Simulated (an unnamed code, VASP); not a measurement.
# ZnS: VASP beside the unnamed code

```xyz
12
Lattice="3.8622 0.0000 0.0000 -1.9311 3.3447 0.0000 0.0000 0.0000 18.9359" Properties=species:S:1:pos:R:3 pbc="T T T"
Zn    0.0000    2.2298   15.7799
Zn    1.9311    1.1149    6.3119
Zn    1.9311    1.1149   12.6240
Zn    0.0000    2.2298    3.1561
Zn    0.0000    0.0000    9.4680
Zn    0.0000    0.0000    0.0000
S     0.0000    2.2298   18.1469
S     1.9311    1.1149    8.6789
S     1.9311    1.1149   14.9910
S     0.0000    2.2298    5.5230
S     0.0000    0.0000   11.8350
S     0.0000    0.0000    2.3670
```

Alike in both runs: task single point; functional RPBE; dispersion D3(BJ); k mesh 8 × 8 × 2; occupations fermi-dirac, width 0.05 eV; no spin polarisation.

|  | VASP | unnamed code |
| --- | --- | --- |
| version | VASP 6.6.1 | unnamed code |
| potentials or method | VASP PAW PBE potentials, release 64 (Zn, S) | unnamed-code PAW |
| plane-wave cutoff (eV) | 520 | 420 |
| valence electrons in the cell | 108 | 108 |

|  | VASP | unnamed code | unnamed code less VASP |
| --- | --- | --- | --- |
| gap on the k mesh at the Fermi level (eV) | 2.16 | 2.16 | +0.001 |
| least direct gap on the mesh (eV) | 2.16 | 2.16 | +0.001 |
| pressure (GPa) | -7.6 | -7.7 | -0.12 |
| rms of the force components (eV/Å) | 0.006 | 0.006 | 0.0000 |

VASP's potentials were made for PBE, not for RPBE. Atom by atom the forces differ by 0.000 eV/Å (rms over components).

Cost of the runs:

|  | VASP | unnamed code |
| --- | --- | --- |
| wall time | not given | 21 s |
| run on | 1 core | 2 threads |
| processor | Intel Xeon Platinum 8259CL (Skylake/Cascade Lake) | Arm Neoverse V1 |
| launch command | `mpirun -np 1 vasp_std > vasp.out` | `dft run input.yaml --threads 2 --pin off --max-ram 5120MiB --backend cpu --events-out ev --progress --plain --runs-dir out` |

Each time is that of a single run on a host shared with other jobs, which can slow it. A time includes anything else that the run computed. The unnamed code was a development build. These times show the scale of the cost.
